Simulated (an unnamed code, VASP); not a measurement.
# One calculation of Sr, two programs

File INCAR:

```
PREC     = Accurate       # precision mode
ENCUT    = 520            # plane-wave cutoff, eV
EDIFF    = 1E-6           # SCF threshold, eV
ISMEAR   = 0              # smearing method
SIGMA    = 0.15           # smearing width, eV
LREAL    = F              # projectors in reciprocal space
LASPH    = T              # aspherical terms in the spheres
NELM     = 100            # most SCF steps
ALGO     = Fast           # electronic algorithm
ISIF     = 2              # what is computed and relaxed
LWAVE    = F              # write WAVECAR
LCHARG   = F              # write CHGCAR
GGA      = CA             # functional
NBANDS   = 17             # bands
```

KPOINTS

```
regular mesh
0
Gamma
  12 12 8
```

File POSCAR:

```
Sr
1.0
    3.9108698915      0.0000000000      0.0000000000
   -1.9554349458      3.5528298300      0.0000000000
    0.0000000000      0.0000000000      6.7154259278
Sr
2
Direct
    0.1627037756      0.6666666667      0.2500000000
    0.8372962244      0.3333333333      0.7500000000
```

Input for the unnamed code:

```yaml
crystal:
  lattice:
    - [3.9108698915, 0.0, 0.0]
    - [-1.9554349458, 3.55282983, 0.0]
    - [0.0, 0.0, 6.7154259278]
  atoms:
    - { symbol: Sr, position: [0.1627037756, 0.6666666667, 0.25] }
    - { symbol: Sr, position: [0.8372962244, 0.3333333333, 0.75] }
basis:
  ecutwfc: 420
kpoints:
  mp_grid: { grid: [12, 12, 8] }
hamiltonian:
  xc: lda
scf:
  occupations: { method: gaussian, width: 0.15 }
output:
  forces: true
  stress: true
  eigenvalues: true
```

Change from the starting cell: mode 4 frozen in at -0.700 Å, normal strain along x -0.0467.

Alike in both runs: task single point; functional LDA; k mesh 12 × 12 × 8; occupations gaussian, width 0.15 eV; no spin polarisation.

|  | VASP | unnamed code |
| --- | --- | --- |
| version | VASP 6.6.1 | unnamed code |
| potentials or method | VASP PAW LDA potentials, release 64 (Sr_sv) | scalar-relativistic, plane waves, PAW |
| plane-wave cutoff (eV) | 520 | 420 |
| valence electrons in the cell | 20 | 20 |

|  | VASP | unnamed code | unnamed code less VASP |
| --- | --- | --- | --- |
| gap on the k mesh at the Fermi level (eV) | none | none | - |
| pressure (GPa) | 0.6 | 0.6 | 0.00 |
| traceless stress, the component that is largest in VASP (GPa) | 1.25 | 1.24 | -0.008 |
| rms of the force components (eV/Å) | 0.223 | 0.223 | -0.0003 |

LDA's correlation is that of Perdew and Zunger in VASP and of Perdew and Wang (1992) in the unnamed code. Atom by atom the forces differ by 0.000 eV/Å (rms over components). A gap of «none» marks a metal or a gap that the smearing closes.

Time and hardware:

- unnamed code: 17 s of wall time on 1 thread of an Arm Neoverse V2, started by `dft run input.yaml --threads 1 --pin off --max-ram 2048MiB --backend cpu --events-out ev --progress --plain --runs-dir out`.

Each run was timed once on a host shared with other jobs, which can slow it. A time includes anything else that the run computed. The unnamed code was a development build. These times show the scale of the cost.
